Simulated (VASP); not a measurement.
# H3C2ClF4 in VASP: single point with LDA

Aim: the single point of H3C2ClF4 with LDA.

Everything below comes from runs of VASP 6.6.1. Logs are shortened: lines on timing, memory, paths and dates and some standing lists are left out, and cuts for length are marked.

## 1. The cell of the first run

The cell holds a disordered packing, 40 atoms: a = 8.366 Å, b = 8.366 Å, c = 8.366 Å, α = 90.00°, β = 90.00°, γ = 90.00°.

## 2. Single point, LDA

INCAR

```
SYSTEM = H3C2ClF4
  PREC = Accurate
  ENCUT = 1010
  EDIFF = 1E-6
  ISMEAR = -1
  SIGMA = 0.02
  LREAL = Auto
  LASPH = .True.
  NELM = 120
  ALGO = Normal
  ISIF = 2
  LWAVE = .False.
  LCHARG = .False.
  GGA = CA
  NBANDS = 118
  GGA_COMPAT = .False.
```

KPOINTS

```
Automatic mesh
0
Gamma
  1 1 1
  0 0 0
```

POSCAR

```
H3C2ClF4
1.0
    8.3663050000      0.0000000000      0.0000000000
    0.0000000000      8.3663050000      0.0000000000
    0.0000000000      0.0000000000      8.3663050000
C Cl H F
8 4 12 16
Direct
    0.9565336483      0.7992326232      0.5690284965
    0.6252166379      0.0082095998      0.7436090695
    0.2559658764      0.7616663788      0.0461027626
    0.9777168523      0.2820041340      0.5175377332
    0.5580265637      0.5942540399      0.3549094780
    0.6374447990      0.5302441018      0.8125122482
    0.0572933422      0.2601934398      0.0161327120
    0.6263873814      0.1208412523      0.2380384934
    1.0206446131      0.9429274525      0.7119774757
    0.4159400340     -0.0276443858      0.7311594619
    0.1739059843      0.7029821746      0.2324123949
    1.1181460330      0.3942603924      0.6307760696
    0.8251033393      0.7934292208      0.5716777936
    0.9986454945      0.8366544268      0.4501147839
    1.0087470866      0.6817400661      0.6000129710
    0.6728878941      0.0223340515      0.6221026035
    0.6456308265      0.1179331258      0.8127746854
    0.6834772308     -0.0935227485      0.8027055606
    0.3408282271      0.8602113920      0.0662506503
    0.3179506760      0.6580897263     -0.0065268665
    0.1590220524      0.8016958802     -0.0335297449
    0.9171698293      0.3633440017      0.4340365945
    1.0438894897      0.1886365759      0.4527250305
    0.8920912785      0.2274791848      0.6019157693
    0.7058482501      0.5571390436      0.3993957439
    0.5323376939      0.7463757050      0.3860194485
    0.5436677354      0.5684601842      0.1998800978
    0.4559752842      0.5045351814      0.4330244331
    0.7323819375      0.6076999645      0.9120351331
    0.5280127745      0.4514072509      0.8937266060
    0.5672584377      0.6337494793      0.7166132151
    0.7227506974      0.4285856453      0.7269764077
    0.1342473775      0.3972888571      0.0073710205
    0.0154746126      0.2321358416      0.1667305105
   -0.0737850393      0.2662510930     -0.0727283462
    0.1503631515      0.1436504083     -0.0338292813
    0.6346194885      0.2094244202      0.3686123782
    0.6511387147      0.2118884560      0.1116741437
    0.7368196373      0.0085429231      0.2445169621
    0.4840255562      0.0547693399      0.2283167004
```

Potentials or basis: VASP PAW LDA potentials, release 64 (C_h, Cl, H_h, F_h).

Launch:

```bash
$ cat potpaw_LDA.64/C_h/POTCAR potpaw_LDA.64/Cl/POTCAR potpaw_LDA.64/H_h/POTCAR potpaw_LDA.64/F_h/POTCAR > POTCAR
$ mpirun -np 1 vasp_gam > vasp.out
```

OUTCAR:

```text
SYSTEM = H3C2ClF4
   PREC = Accurate
   ENCUT = 1010
   EDIFF = 1E-6
   ISMEAR = -1
   LREAL = Auto
   LASPH = .True.
   NELM = 120
   ISIF = 2
   GGA = CA

 ion  position               nearest neighbor table
   1  0.957  0.799  0.569-  14 1.10  13 1.10  15 1.11   9 1.78
   2  0.625  0.008  0.744-  16 1.10  18 1.10  17 1.10  10 1.78
   3  0.256  0.762  0.046-  19 1.10  20 1.10  21 1.10  11 1.77
   4  0.978  0.282  0.518-  22 1.10  23 1.10  24 1.10  12 1.78
   5  0.558  0.594  0.355-  28 1.31  26 1.32  27 1.32  25 1.33
   6  0.637  0.530  0.813-  30 1.32  31 1.32  29 1.32  32 1.32
   7  0.057  0.260  0.016-  36 1.32  33 1.32  35 1.33  34 1.33
   8  0.626  0.121  0.238-  40 1.32  39 1.32  38 1.32  37 1.32
   9  0.021  0.943  0.712-   1 1.78
  10  0.416  0.972  0.731-   2 1.78
  11  0.174  0.703  0.232-   3 1.77
  12  0.118  0.394  0.631-   4 1.78
  13  0.825  0.793  0.572-   1 1.10
  14  0.999  0.837  0.450-   1 1.10
[... 24 lines left out ...]
  39  0.737  0.009  0.245-   8 1.32
  40  0.484  0.055  0.228-   8 1.32

  LATTYP: Found a simple cubic cell.
 ALAT       =     8.3663050000

  Lattice vectors:

 A1 = (   8.3663050000,   0.0000000000,   0.0000000000)
 A2 = (   0.0000000000,   8.3663050000,   0.0000000000)
 A3 = (   0.0000000000,   0.0000000000,   8.3663050000)

Analysis of symmetry for initial positions (statically):
=====================================================================
 Subroutine PRICEL returns:
 Original cell was already a primitive cell.

 Routine SETGRP: Setting up the symmetry group for a
 simple cubic supercell.

 Subroutine GETGRP returns: Found  1 space group operations
 (whereof  1 operations were pure point group operations)
 out of a pool of 48 trial point group operations.

The static configuration has the point symmetry C_1 .

Analysis of symmetry for dynamics (positions and initial velocities):
=====================================================================
 Subroutine PRICEL returns:
 Original cell was already a primitive cell.

 Routine SETGRP: Setting up the symmetry group for a
 simple cubic supercell.

 Subroutine GETGRP returns: Found  1 space group operations
 (whereof  1 operations were pure point group operations)
 out of a pool of 48 trial point group operations.

The dynamic configuration has the point symmetry C_1 .

 Subroutine INISYM returns: Found  1 space group operations
[... 150 lines left out ...]
   LREAL  =      T    real-space projection
   EDIFFG = 0.1E-04   stopping-criterion for IOM
   NSW    =      0    number of steps for IOM
   IBRION =     -1    ionic relax: 0-MD 1-quasi-New 2-CG
   NFREE  =      0    steps in history (QN), initial steepest desc. (CG)
   ISIF   =      2    stress and relaxation
   ISYM   =      2    0-nonsym 1-usesym 2-fastsym
   POTIM  = 0.5000    time-step for ionic-motion
   TEBEG  =    0.0;   TEEND  =   0.0 temperature during run
   PSTRESS=    0.0 pullay stress
   NELECT =     184.0000    total number of electrons
   NUPDOWN=      -1.0000    fix difference up-down
   EMIN   =  10.00;   EMAX   =-10.00  energy-range for DOS
   EFERMI =   0.00;   METHOD = LEGACY
   ISMEAR =    -1;   SIGMA  =   0.02  broadening in eV -4-tet -1-fermi 0-gaus
   EFERMI_NEDOS =   21; number of points for ismear=-14 and -15
   IALGO  =     38    algorithm
   IMIX   =      4    mixing-type and parameters
     AMIX     =   0.40;   BMIX     =  1.00
     AMIX_MAG =   1.60;   BMIX_MAG =  1.00
  volume/ion in A,a.u.               =      14.64        98.80
  Fermi-wavevector in a.u.,A,eV,Ry     =   1.112962  2.103194 16.853330  1.238685
  Thomas-Fermi vector in A             =   2.249542
   LORBIT       =      0    0 simple, 1 ext, 2 COOP (PROOUT), +10 PAW based schemes
   GGA     = CA    functional components
   LHFCALC =     F    Hartree Fock is set to
   AEXX    =    0.0000 exact exchange contribution
   IVDW    =     0    specifies the selected vdW correction
   LEPSILON=     F    determine dielectric tensor
   LRPA    =     F    only Hartree local field effects (RPA)
 non-spin polarized calculation
  energy-cutoff  :     1010.00
  volume of cell :      585.60
 maximum number of plane-waves:     21466
 NGX is ok and might be reduce to    90

 number of electron     184.0000028 magnetization

 Free energy of the ion-electron system (eV)
  ---------------------------------------------------
  ext. energy  EPLUGINS =         0.00000000
  ---------------------------------------------------
  free energy    TOTEN  =      -210.29935804 eV

  energy without entropy =     -210.29935804  energy(sigma->0) =     -210.29935804

 E-fermi :  -1.5398     XC(G=0):  -7.6719

 val. band max:       -2.0854918087   @ k =   0.0000   0.0000   0.0000
 cond. band min:       3.2805970522   @ k =   0.0000   0.0000   0.0000
 fundamental gap:      5.3660888608
 Fermi energy:        -1.5397667220

 k-point     1 :       0.0000    0.0000    0.0000
  band No.  band energies     occupation
      1     -30.3490      2.00000
      2     -30.2802      2.00000
      3     -30.0910      2.00000
      4     -30.0111      2.00000
      5     -27.2022      2.00000
      6     -27.1970      2.00000
[... 96 lines left out ...]
    103       5.9988      0.00000
    104       6.1412      0.00000
 [bands above 104 left out]

------------------------ aborting loop because EDIFF is reached ----------------------------------------

  FORCE on cell =-STRESS in cart. coord.  units (eV):
  Direction    XX          YY          ZZ          XY          YZ          ZX
  --------------------------------------------------------------------------------------
  -------------------------------------------------------------------------------------
  Total       -2.5900108     -1.1964248     -0.3112315     -0.6579813     -0.0777533     -0.1688820
  in kB       -7.0861621     -3.2733687     -0.8515165     -1.8002094     -0.2127297     -0.4620541
  external PRESSURE =      -3.7370158 kB  Pullay stress =       0.0000000 kB

 VOLUME and BASIS-vectors are now :
 -----------------------------------------------------------------------------
  energy-cutoff  :     1010.00
  volume of cell :      585.60
      direct lattice vectors                 reciprocal lattice vectors
     8.366305000  0.000000000  0.000000000     0.119527079  0.000000000  0.000000000
     0.000000000  8.366305000  0.000000000     0.000000000  0.119527079  0.000000000
     0.000000000  0.000000000  8.366305000     0.000000000  0.000000000  0.119527079

 POSITION                                       TOTAL-FORCE (eV/Angst)
 -----------------------------------------------------------------------------------
      8.00265      6.68662      4.76067         0.040961      0.042690      0.086914
      5.23075      0.06868      6.22126        -0.089105     -0.014463     -0.007581
      2.14149      6.37233      0.38571         0.015866     -0.014409      0.009783
      8.17988      2.35933      4.32988         0.087705      0.102316      0.210525
      4.66862      4.97171      2.96928         0.022899     -0.013731     -0.014157
      5.33306      4.43618      6.79773         0.094907     -0.017515     -0.001671
[... 32 lines left out ...]
      6.16446      0.07147      2.04570         0.112313     -0.122060      0.004853
      4.04951      0.45822      1.91017        -0.158022     -0.083938     -0.017583
 -----------------------------------------------------------------------------------
    total drift:                               -0.002940     -0.010642      0.019176

  FREE ENERGIE OF THE ION-ELECTRON SYSTEM (eV)
  ---------------------------------------------------
  free  energy   TOTEN  =      -210.2993580434 eV

  energy  without entropy=     -210.2993580434  energy(sigma->0) =     -210.29935804
```

OSZICAR:

```text
N       E                     dE             d eps       ncg     rms          rms(c)
DAV:   1     0.281084724086E+04    0.28108E+04   -0.14634E+05   236   0.251E+03
DAV:   2     0.296373731281E+03   -0.25145E+04   -0.23656E+04   312   0.442E+02
DAV:   3    -0.205733380898E+03   -0.50211E+03   -0.49779E+03   280   0.205E+02
DAV:   4    -0.225266207429E+03   -0.19533E+02   -0.19440E+02   280   0.433E+01
DAV:   5    -0.226019390043E+03   -0.75318E+00   -0.75299E+00   336   0.792E+00    0.303E+01
DAV:   6    -0.211918245866E+03    0.14101E+02   -0.37221E+01   272   0.195E+01    0.128E+01
DAV:   7    -0.210785723526E+03    0.11325E+01   -0.57040E+00   320   0.818E+00    0.758E+00
DAV:   8    -0.210355566688E+03    0.43016E+00   -0.92555E-01   288   0.367E+00    0.236E+00
DAV:   9    -0.210315455299E+03    0.40111E-01   -0.14615E-01   288   0.138E+00    0.511E-01
DAV:  10    -0.210305891993E+03    0.95633E-02   -0.20566E-02   288   0.549E-01    0.253E-01
DAV:  11    -0.210301982220E+03    0.39098E-02   -0.35849E-03   336   0.305E-01    0.147E-01
DAV:  12    -0.210299442135E+03    0.25401E-02   -0.23588E-03   368   0.343E-01    0.650E-02
DAV:  13    -0.210299333908E+03    0.10823E-03   -0.20084E-03   288   0.185E-01    0.862E-02
DAV:  14    -0.210299355705E+03   -0.21797E-04   -0.32824E-04   288   0.671E-02    0.662E-02
DAV:  15    -0.210299354041E+03    0.16635E-05   -0.91235E-05   280   0.423E-02    0.214E-02
DAV:  16    -0.210299357495E+03   -0.34541E-05   -0.21437E-05   304   0.230E-02    0.125E-02
DAV:  17    -0.210299358458E+03   -0.96277E-06   -0.28445E-05   296   0.245E-02    0.947E-03
DAV:  18    -0.210299358043E+03    0.41488E-06   -0.28640E-06   240   0.912E-03
   1 F= -.21029936E+03 E0= -.21029936E+03  d E =-.160250E-11
```

Wall time 8.7 min (1 thread of Intel Xeon 6975P-C (Granite Rapids), shared host); peak memory 0.89 GiB.

Results:

- Free energy: -210.2994 eV
- Pressure: -0.4 GPa
- Largest force: 0.250 eV/Å
- Band gap on the k mesh: 5.37 eV

Forces on the atoms (eV/Å):
```
C    0.041  0.043  0.087
C   -0.089 -0.014 -0.008
C    0.016 -0.014  0.010
C    0.088  0.102  0.211
C    0.023 -0.014 -0.014
C    0.095 -0.018 -0.002
C   -0.088  0.071 -0.046
C    0.016  0.024  0.022
Cl  -0.053 -0.184 -0.043
Cl   0.066  0.019 -0.010
Cl   0.041  0.023 -0.075
Cl  -0.169 -0.115 -0.135
H    0.040 -0.003 -0.002
H   -0.004 -0.006  0.023
H   -0.024  0.074 -0.009
H    0.015  0.007 -0.029
H    0.004  0.024  0.012
H    0.020 -0.032  0.010
H   -0.066 -0.072 -0.022
H   -0.049  0.074  0.036
H    0.054 -0.004  0.025
H    0.013 -0.014  0.014
H   -0.080  0.040  0.060
H    0.131  0.070 -0.182
F    0.136 -0.036  0.046
F   -0.031  0.163  0.042
F   -0.009 -0.016 -0.152
F   -0.112 -0.091  0.093
F    0.053  0.028  0.055
F   -0.112 -0.093  0.101
F   -0.064  0.117 -0.099
F    0.031 -0.062 -0.057
F   -0.063 -0.030  0.046
F    0.000  0.045 -0.024
F    0.087  0.002  0.069
F    0.066 -0.082 -0.043
F    0.008  0.087  0.124
F    0.016  0.090 -0.121
F    0.112 -0.122  0.005
F   -0.158 -0.084 -0.018
```

Stress tensor (GPa, compression positive):
```
-0.71 -0.18 -0.05
-0.18 -0.33 -0.02
-0.05 -0.02 -0.09
```

Caveat: the k points lie up to 0.75 Å⁻¹ apart.
